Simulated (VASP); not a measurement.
# Si15GeC15 (a cell with a defect) in VASP: notebook

Si15GeC15 (a cell with a defect) is run at these levels: LDA, PBE; tasks: single point.

Program: VASP 6.6.1. These are calculated values, not measurements. Logs are shortened: lines on timing, memory, paths and dates and some standing lists are left out, and cuts for length are marked.

### Step 1. The cell of the first run

The cell holds a defect, 31 atoms: a = 7.586 Å, b = 7.586 Å, c = 7.586 Å, α = 109.47°, β = 109.47°, γ = 109.47°.

### Step 2. Single point, LDA

The input, INCAR:

```
SYSTEM = Si15GeC15
  ALGO = Normal
  EDIFF = 1E-6
  ENCUT = 520
  GGA_COMPAT = .FALSE.
  ISIF = 2
  ISMEAR = -1
  LASPH = .TRUE.
  LCHARG = .FALSE.
  LREAL = Auto
  LWAVE = .FALSE.
  NBANDS = 88
  NELECT = 132.0
  NELM = 120
  PREC = Accurate
  SIGMA = 0.01
```

The input, KPOINTS:

```
Automatic mesh
0
Gamma
  1 1 1
  0.25 0.25 0.25
```

The input, POSCAR:

```
Si15GeC15
1.0
   -4.3797050000      4.3797050000     -4.3797050000
    4.3797050000      4.3797050000      4.3797050000
    4.3797050000     -4.3797050000     -4.3797050000
Si Ge C
15 1 15
Direct
    0.0001063300     -0.0002358700      0.7496133700
   -0.0181646900      0.2503901600      0.5003912300
   -0.0000620400      0.5003602100      0.2506027900
    0.0007994200      0.7496614500      0.0006575100
    0.2507366100     -0.0184684300      0.5003939100
    0.2507359200      0.5010517500      0.0002429400
    0.2507455300      0.7494136500      0.7514435100
    0.5006891100     -0.0004000100      0.2506021300
    0.5013884600      0.2503965200      0.0002469000
    0.5196507000      0.5193079000      0.7692967400
    0.5015549000      0.7511778000      0.5014118600
    0.7499948100      0.0004525500      0.0006521800
    0.7497586300      0.2504074700      0.7514494100
    0.7515096100      0.5012148900      0.5014118900
    0.7517285900      0.7513911300      0.2524359300
    0.2507554000      0.2504242800      0.2530502100
    0.0025191500      0.2503999200      0.7516060500
    0.0031871400      0.5018566700      0.5013849400
   -0.0007199200      0.7513803400      0.2499248200
    0.2507429500      0.0021792700      0.7516114400
   -0.0079500700     -0.0082887500     -0.0055089900
    0.2507467900      0.5091292000      0.2531838200
    0.2507424700      0.7508033000      0.0008494400
    0.5021980500      0.0028505100      0.5013877600
    0.5094554400      0.2504061000      0.2531850800
    0.4989597500      0.4986193600     -0.0001822700
    0.4983092900      0.7494269500      0.7489447600
    0.7517069700     -0.0010632600      0.2499184800
    0.7511433900      0.2504024500      0.0008552900
    0.7497806300      0.4979755900      0.7489546400
    0.7503505800      0.7500115800      0.5004647100
```

Potentials or basis: VASP PAW LDA potentials, release 64 (Si, Ge_d, C).

Command:

```bash
cat potpaw_LDA.64/Si/POTCAR potpaw_LDA.64/Ge_d/POTCAR potpaw_LDA.64/C/POTCAR > POTCAR
mpirun -np 1 vasp_std > vasp.out
```

OUTCAR:

```text
SYSTEM = Si15GeC15
   EDIFF = 1E-6
   ENCUT = 520
   ISIF = 2
   ISMEAR = -1
   LASPH = .TRUE.
   LREAL = Auto
   NELECT = 132.0
   NELM = 120
   PREC = Accurate

 ion  position               nearest neighbor table
   1  0.000  1.000  0.750-  20 1.89  17 1.89  31 1.89  21 1.90  15 3.08  14 3.09  11 3.09   5 3.10
                             2 3.10   7 3.10  13 3.10   4 3.10  12 3.10   9 3.10   6 3.10
   2  0.982  0.250  0.500-  28 1.86  18 1.86  17 1.86   8 2.98  14 2.98  13 2.99  15 3.09   7 3.09
                            12 3.10   3 3.10   1 3.10   6 3.10
   3  1.000  0.500  0.251-  22 1.87  18 1.89  29 1.89  19 1.91   5 2.98   9 3.09  13 3.09  14 3.09
                            15 3.09   4 3.09  12 3.10   2 3.10   7 3.10   6 3.10  11 3.11
   4  0.001  0.750  0.001-  21 1.87  19 1.89  23 1.89  30 1.91  10 2.98   6 3.09   7 3.09  14 3.09
                             3 3.09  13 3.09   8 3.10   5 3.10  15 3.10   1 3.10  12 3.11
   5  0.251  0.982  0.500-  24 1.86  19 1.86  20 1.86   3 2.98  11 2.98   7 2.99  15 3.09  13 3.09
                             4 3.10   8 3.10   1 3.10   9 3.10
   6  0.251  0.501  0.000-  17 1.89  26 1.89  23 1.89  22 1.90   7 3.08   4 3.09   8 3.09   2 3.10
                            10 3.10  13 3.10  15 3.10   3 3.10  11 3.10   1 3.10   9 3.11
   7  0.251  0.749  0.751-  18 1.88  27 1.88  23 1.89  20 1.92   5 2.99   6 3.08   8 3.09   4 3.09
                            14 3.09  12 3.09  10 3.09   2 3.09   3 3.10  11 3.10   9 3.10   1 3.10
   8  0.501  1.000  0.251-  25 1.87  24 1.89  23 1.89  28 1.91   2 2.98   6 3.09   7 3.09  11 3.09
                            15 3.09  12 3.09   4 3.10   5 3.10  13 3.10   9 3.10  14 3.11
   9  0.501  0.250  0.000-  20 1.89  26 1.89  29 1.89  25 1.90  13 3.08   3 3.09  12 3.09   5 3.10
                            10 3.10   7 3.10  15 3.10   8 3.10  14 3.10   1 3.10   6 3.11
  10  0.520  0.519  0.769-  27 1.86  30 1.86  26 1.86  12 2.98   4 2.98  15 2.99  13 3.09   7 3.09
                            14 3.10  11 3.10   6 3.10   9 3.10
  11  0.502  0.751  0.501-  22 1.87  27 1.89  31 1.89  24 1.91   5 2.98   1 3.09  15 3.09  13 3.09
                             8 3.09  12 3.09  14 3.10  10 3.10   7 3.10   6 3.10   3 3.11
  12  0.750  0.000  0.001-  21 1.87  28 1.89  29 1.89  27 1.91  10 2.98   9 3.09  13 3.09  11 3.09
                             7 3.09   8 3.09   3 3.10   2 3.10  15 3.10   1 3.10   4 3.11
  13  0.750  0.250  0.751-  30 1.88  24 1.88  29 1.89  17 1.92   2 2.99   9 3.08   3 3.09  12 3.09
                            11 3.09   4 3.09  10 3.09   5 3.09  14 3.10   8 3.10   6 3.10   1 3.10
  14  0.752  0.501  0.501-  25 1.87  30 1.89  31 1.89  18 1.91   2 2.98   1 3.09  15 3.09   3 3.09
                             7 3.09   4 3.09  11 3.10  10 3.10  13 3.10   9 3.10   8 3.11
  15  0.752  0.751  0.252-  28 1.88  19 1.88  31 1.89  26 1.92  10 2.99   1 3.08  11 3.09  14 3.09
                             3 3.09   8 3.09   2 3.09   5 3.09  12 3.10   4 3.10   6 3.10   9 3.10
  16  0.251  0.250  0.253-  21 1.96  25 1.96  22 1.96
  17  0.003  0.250  0.752-   2 1.86   1 1.89   6 1.89  13 1.92
  18  0.003  0.502  0.501-   2 1.86   7 1.88   3 1.89  14 1.91
  19  0.999  0.751  0.250-   5 1.86  15 1.88   4 1.89   3 1.91
  20  0.251  0.002  0.752-   5 1.86   1 1.89   9 1.89   7 1.92
  21  0.992  0.992  0.994-   4 1.87  12 1.87   1 1.90  16 1.96
  22  0.251  0.509  0.253-   3 1.87  11 1.87   6 1.90  16 1.96
  23  0.251  0.751  0.001-   7 1.89   4 1.89   8 1.89   6 1.89
  24  0.502  0.003  0.501-   5 1.86  13 1.88   8 1.89  11 1.91
  25  0.509  0.250  0.253-   8 1.87  14 1.87   9 1.90  16 1.96
  26  0.499  0.499  1.000-  10 1.86   9 1.89   6 1.89  15 1.92
  27  0.498  0.749  0.749-  10 1.86   7 1.88  11 1.89  12 1.91
  28  0.752  0.999  0.250-   2 1.86  15 1.88  12 1.89   8 1.91
  29  0.751  0.250  0.001-  13 1.89  12 1.89   3 1.89   9 1.89
  30  0.750  0.498  0.749-  10 1.86  13 1.88  14 1.89   4 1.91
  31  0.750  0.750  0.500-  15 1.89  14 1.89  11 1.89   1 1.89

  LATTYP: Found a body centered cubic cell.
 ALAT       =     8.7594100000

  Lattice vectors:

 A1 = (  -4.3797050000,   4.3797050000,  -4.3797050000)
 A2 = (   4.3797050000,   4.3797050000,   4.3797050000)
 A3 = (   4.3797050000,  -4.3797050000,  -4.3797050000)

Analysis of symmetry for initial positions (statically):
=====================================================================
 Subroutine PRICEL returns:
 Original cell was already a primitive cell.

 Routine SETGRP: Setting up the symmetry group for a
 body centered cubic supercell.

 Subroutine GETGRP returns: Found  1 space group operations
 (whereof  1 operations were pure point group operations)
 out of a pool of 48 trial point group operations.

The static configuration has the point symmetry C_1 .

Analysis of symmetry for dynamics (positions and initial velocities):
=====================================================================
 Subroutine PRICEL returns:
 Original cell was already a primitive cell.

 Routine SETGRP: Setting up the symmetry group for a
 body centered cubic supercell.

 Subroutine GETGRP returns: Found  1 space group operations
 (whereof  1 operations were pure point group operations)
 out of a pool of 48 trial point group operations.

[... 100 lines left out ...]
     0.114162940  0.000000000 -0.114162940     0.000000000  0.000000000  1.000000000

  Length of vectors
     0.161450778  0.161450778  0.161450778

  Shift w.r.t. Gamma in fractional coordinates (k-lattice)
     0.250000000  0.250000000  0.250000000

 Subroutine IBZKPT returns following result:
 ===========================================

 Found      1 irreducible k-points:

 Following reciprocal coordinates:
            Coordinates               Weight
  0.250000  0.250000  0.250000      2.000000
   k-points           NKPTS =      1   k-points in BZ     NKDIM =      1   number of bands    NBANDS=     88
   number of dos      NEDOS =    301   number of ions     NIONS =     31
   total plane-waves  NPLWV = 175616
   dimension x,y,z NGX =    56 NGY =   56 NGZ =   56
   dimension x,y,z NGXF=   112 NGYF=  112 NGZF=  112
   ions per type =              15   1  15
   NGX,Y,Z   is equivalent  to a cutoff of  12.27, 12.27, 12.27 a.u.
   NGXF,Y,Z  is equivalent  to a cutoff of  24.55, 24.55, 24.55 a.u.
 SYSTEM =  Si15GeC15
   PREC   = accura    normal or accurate (medium, high low for compatibility)
   ISTART =      0    job   : 0-new  1-cont  2-samecut
   ICHARG =      2    charge: 1-file 2-atom 10-const
   ISPIN  =      1    spin polarized calculation?
   LNONCOLLINEAR =      F non collinear calculations
   LSORBIT =      F    spin-orbit coupling
   LASPH  =      T    aspherical Exc in radial PAW
   ENCUT  =  520.0 eV  38.22 Ry    6.18 a.u.  14.10 14.10 14.10*2*pi/ulx,y,z
   NELM   =    120;   NELMIN=  2; NELMDL= -5     # of ELM steps
   EDIFF  = 0.1E-05   stopping-criterion for ELM
   LREAL  =      T    real-space projection
   EDIFFG = 0.1E-04   stopping-criterion for IOM
   NSW    =      0    number of steps for IOM
   IBRION =     -1    ionic relax: 0-MD 1-quasi-New 2-CG
   NFREE  =      0    steps in history (QN), initial steepest desc. (CG)
   ISIF   =      2    stress and relaxation
   ISYM   =      2    0-nonsym 1-usesym 2-fastsym
   POTIM  = 0.5000    time-step for ionic-motion
   TEBEG  =    0.0;   TEEND  =   0.0 temperature during run
   PSTRESS=    0.0 pullay stress
   NELECT =     132.0000    total number of electrons
   NUPDOWN=      -1.0000    fix difference up-down
   EMIN   =  10.00;   EMAX   =-10.00  energy-range for DOS
   EFERMI =   0.00;   METHOD = LEGACY
   ISMEAR =    -1;   SIGMA  =   0.01  broadening in eV -4-tet -1-fermi 0-gaus
   EFERMI_NEDOS =   21; number of points for ismear=-14 and -15
   IALGO  =     38    algorithm
   IMIX   =      4    mixing-type and parameters
     AMIX     =   0.40;   BMIX     =  1.00
     AMIX_MAG =   1.60;   BMIX_MAG =  1.00
  volume/ion in A,a.u.               =      10.84        73.15
  Fermi-wavevector in a.u.,A,eV,Ry     =   1.198951  2.265688 19.558137  1.437483
  Thomas-Fermi vector in A             =   2.334826
   LORBIT       =      0    0 simple, 1 ext, 2 COOP (PROOUT), +10 PAW based schemes
   GGA     = CA    functional components
   LHFCALC =     F    Hartree Fock is set to
   AEXX    =    0.0000 exact exchange contribution
   IVDW    =     0    specifies the selected vdW correction
   LEPSILON=     F    determine dielectric tensor
   LRPA    =     F    only Hartree local field effects (RPA)
 non-spin polarized calculation
  energy-cutoff  :      520.00
  volume of cell :      336.04
 maximum number of plane-waves:      9024
 NGX is ok and might be reduce to    56
   NGX = 29   NGY = 29   NGZ = 29

 number of electron     131.9999990 magnetization

 Free energy of the ion-electron system (eV)
  ---------------------------------------------------
  ext. energy  EPLUGINS =         0.00000000
  ---------------------------------------------------
  free energy    TOTEN  =      -267.43108243 eV

  energy without entropy =     -267.43108243  energy(sigma->0) =     -267.43108243

 E-fermi :   7.3917     XC(G=0): -11.3821

 val. band max:        7.1236881784   @ k =   0.2500   0.2500   0.2500
 cond. band min:       9.8051959517   @ k =   0.2500   0.2500   0.2500
 fundamental gap:      2.6815077733
 Fermi energy:         7.3917223197

 k-point     1 :       0.2500    0.2500    0.2500
  band No.  band energies     occupation
      1     -16.3187      2.00000
      2     -16.3063      2.00000
      3     -16.3063      2.00000
      4     -16.2150      2.00000
      5     -16.2150      2.00000
      6      -6.3466      2.00000
[... 70 lines left out ...]
     77      11.8189      0.00000
     78      11.8190      0.00000
 [bands above 78 left out]

------------------------ aborting loop because EDIFF is reached ----------------------------------------

  FORCE on cell =-STRESS in cart. coord.  units (eV):
  Direction    XX          YY          ZZ          XY          YZ          ZX
  --------------------------------------------------------------------------------------
  -------------------------------------------------------------------------------------
  Total      -34.1126054    -34.0938215    -34.0943310      1.6044212     -1.6059549      1.6028460
  in kB     -162.6413254   -162.5517677   -162.5541970      7.6495238     -7.6568361      7.6420138
  external PRESSURE =    -162.5824300 kB  Pullay stress =       0.0000000 kB

 VOLUME and BASIS-vectors are now :
 -----------------------------------------------------------------------------
  energy-cutoff  :      520.00
  volume of cell :      336.04
      direct lattice vectors                 reciprocal lattice vectors
    -4.379705000  4.379705000 -4.379705000     0.000000000  0.114162940 -0.114162940
     4.379705000  4.379705000  4.379705000     0.114162940  0.114162940  0.000000000
     4.379705000 -4.379705000 -4.379705000     0.114162940  0.000000000 -0.114162940

 POSITION                                       TOTAL-FORCE (eV/Angst)
 -----------------------------------------------------------------------------------
      7.66129      1.09605      1.09512         0.018238     -0.004903     -0.019574
     -1.01195      3.20522     -5.39508         0.092940     -0.092263      0.115922
     -1.09044      5.47330     -3.28557        -0.013151      0.005805     -0.013690
      3.28267      3.28392      3.27692         0.009421      0.013799      0.005758
      5.39224      3.20539      1.00909        -0.115998     -0.093060     -0.093854
      1.09737      3.29154      1.09525         0.007578     -0.017476     -0.019906
[... 23 lines left out ...]
      2.17737      2.18460     -4.38303         0.006648     -0.008959      0.003339
      2.19040      4.37926     -2.19337        -0.001775      0.007483     -0.004547
 -----------------------------------------------------------------------------------
    total drift:                                0.015097     -0.036705      0.009071

  FREE ENERGIE OF THE ION-ELECTRON SYSTEM (eV)
  ---------------------------------------------------
  free  energy   TOTEN  =      -267.4310824332 eV

  energy  without entropy=     -267.4310824332  energy(sigma->0) =     -267.43108243
```

Run time: 71 s. Hardware: 1 thread of Intel Xeon 8481C, shared host; peak memory 0.33 GiB.

Results:

- Free energy: -267.4311 eV
- Largest force: 0.263 eV/Å

Forces on the atoms (eV/Å):
```
Si   0.018 -0.005 -0.020
Si   0.093 -0.092  0.116
Si  -0.013  0.006 -0.014
Si   0.009  0.014  0.006
Si  -0.116 -0.093 -0.094
Si   0.008 -0.017 -0.020
Si   0.002  0.005  0.005
Si   0.010  0.007  0.013
Si   0.019 -0.017 -0.007
Si   0.092  0.115 -0.093
Si  -0.015 -0.012  0.007
Si  -0.005  0.013 -0.013
Si  -0.005  0.005 -0.003
Si  -0.008 -0.011  0.014
Si  -0.006 -0.001  0.007
Ge  -0.152  0.152  0.151
C   -0.012  0.011  0.016
C   -0.005 -0.015 -0.001
C    0.012  0.009 -0.004
C   -0.009  0.015  0.012
C    0.070  0.055 -0.069
C   -0.059 -0.067 -0.070
C   -0.001  0.008 -0.004
C    0.004 -0.017  0.006
C    0.070 -0.066  0.056
C   -0.014 -0.002  0.011
C   -0.004 -0.013  0.002
C    0.014  0.006 -0.005
C   -0.002  0.008 -0.004
C    0.007 -0.009  0.003
C   -0.002  0.007 -0.005
```

Caveat: the k points lie up to 1.01 Å⁻¹ apart, too coarse for converged energies, forces and pressures; the cell carries a net charge on a neutralising background, which shifts energy and pressure; the cell is charged against a uniform background, so pressure and absolute levels hang on convention.

(Part 1 of 2 ends here.)
